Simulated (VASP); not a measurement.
## Zn8SeF15 (a cell with a defect): electric field gradients with r2SCAN

Zn8SeF15 (a cell with a defect):

```
CELL_PARAMETERS angstrom
0.00000 5.65624 5.14289
4.68135 0.00000 5.14289
4.68135 5.65624 0.00000
ATOMIC_POSITIONS crystal
Zn 0.45787 0.29592 0.21362
Zn 0.97867 0.77996 0.70346
Zn 0.54731 0.71076 0.27733
Zn 0.06065 0.21103 0.80219
Zn 0.05213 0.21062 0.27626
Zn 0.54136 0.69789 0.79047
Zn 0.50710 0.28024 0.68327
Zn 0.96077 0.78764 0.20429
Se 0.88748 0.15626 0.66604
F 0.47277 0.60523 0.12771
F 0.78213 0.12173 0.12794
F 0.30887 0.61603 0.58997
F 0.36907 0.22038 0.54054
F 0.86844 0.70097 0.04697
F 0.39896 0.03925 0.21690
F 0.88069 0.55103 0.74114
F 0.12071 0.46650 0.29061
F 0.57902 0.94936 0.79630
F 0.16226 0.27942 0.95322
F 0.65169 0.75570 0.46227
F 0.71141 0.37469 0.34277
F 0.20844 0.87064 0.89585
F 0.44431 0.43613 0.90408
F 0.04789 0.88261 0.34680
```

```
Program                : VASP 6.6.1
Task                   : electric field gradients
Functional             : r2SCAN
Potentials or basis    : VASP PAW PBE potentials, release 64 (Zn, Se, F)
Cutoff                 : 520 eV
k mesh                 : 3 × 3 × 3
Occupations            : fermi-dirac, width 0.01 eV
Spin                   : no spin polarisation
Dipole correction      : no
Charge                 : -1
Further INCAR settings : LREAL = Auto; ALGO = Normal; EDIFF = 1e-08; NBANDS = 122; NELECT = 208.0
```

The largest force is 0.132 eV/Å and the largest electric field gradient by atom is Zn -14.7, -79.9, -26.7, -70.0, -83.9, -35.6, +19.6, +28.9; Se -60.7; F -77.9, -87.9, -80.2, -74.0, -75.5, -80.8, -80.5, -78.0, +84.7, -82.5, -77.1, -68.9, -73.1, -88.9, -68.2 V/Å².

Forces on the atoms (eV/Å):
```
Zn   0.022 -0.053  0.017
Zn  -0.034  0.023 -0.062
Zn  -0.033  0.012 -0.034
Zn   0.053  0.033  0.012
Zn  -0.009 -0.015  0.024
Zn   0.066  0.025 -0.013
Zn   0.066 -0.031 -0.073
Zn  -0.024 -0.007  0.012
Se  -0.088  0.079  0.040
F   -0.058  0.027  0.004
F   -0.018  0.041 -0.031
F   -0.062 -0.021 -0.002
F    0.055 -0.013  0.030
F    0.050 -0.012 -0.001
F    0.035  0.008  0.002
F    0.066  0.032  0.044
F   -0.082 -0.064  0.082
F   -0.061 -0.084 -0.045
F   -0.055  0.011 -0.047
F   -0.058  0.000 -0.001
F    0.069 -0.017  0.024
F    0.068  0.062  0.012
F    0.030  0.009  0.019
F    0.002 -0.045 -0.013
```

Levels at points of the mesh, in eV from the Fermi level:
```tsv
k point	band 102	band 103	band 104	band 105	band 106	band 107
(0.00, 0.00, 0.00)	-0.71	-0.52	-0.27	2.59	5.88	5.94
```

Electric field gradients, principal values (V/Å²):
| atom | least | middle | greatest (by size) |
| --- | --- | --- | --- |
| 1 Zn | 4.174 | 10.542 | -14.716 |
| 2 Zn | 26.313 | 53.580 | -79.893 |
| 3 Zn | 6.559 | 20.101 | -26.660 |
| 4 Zn | 18.393 | 51.585 | -69.978 |
| 5 Zn | 36.673 | 47.268 | -83.941 |
| 6 Zn | 0.150 | 35.470 | -35.620 |
| 7 Zn | -7.155 | -12.479 | 19.634 |
| 8 Zn | -8.354 | -20.515 | 28.869 |
| 9 Se | 6.065 | 54.599 | -60.664 |
| 10 F | 11.259 | 66.688 | -77.947 |
| 11 F | 7.423 | 80.487 | -87.910 |
| 12 F | 16.500 | 63.731 | -80.231 |
| 13 F | 12.090 | 61.934 | -74.024 |
| 14 F | 29.303 | 46.243 | -75.546 |
| 15 F | 6.239 | 74.555 | -80.795 |
| 16 F | 32.143 | 48.344 | -80.487 |
| 17 F | 5.833 | 72.137 | -77.970 |
| 18 F | -30.177 | -54.507 | 84.684 |
| 19 F | 9.349 | 73.149 | -82.498 |
| 20 F | 10.980 | 66.143 | -77.123 |
| 21 F | 20.618 | 48.239 | -68.857 |
| 22 F | 20.503 | 52.578 | -73.081 |
| 23 F | 30.514 | 58.341 | -88.854 |
| 24 F | 16.024 | 52.215 | -68.239 |

Wall time 5.9 min on 1 × NVIDIA H100 80GB with 1 thread of Intel Xeon 8481C (shared host), peak memory 1.5 GiB.

Caveat: the cell carries a net charge on a neutralising background, which shifts energy and pressure; the cell is charged against a uniform background, so pressure and absolute levels hang on convention; without QUAD_EFG the Cq values of the log hold for a quadrupole moment of 1 mb, not for the nuclei; the PAW data sets were made with another functional, which shifts forces and pressure a little.
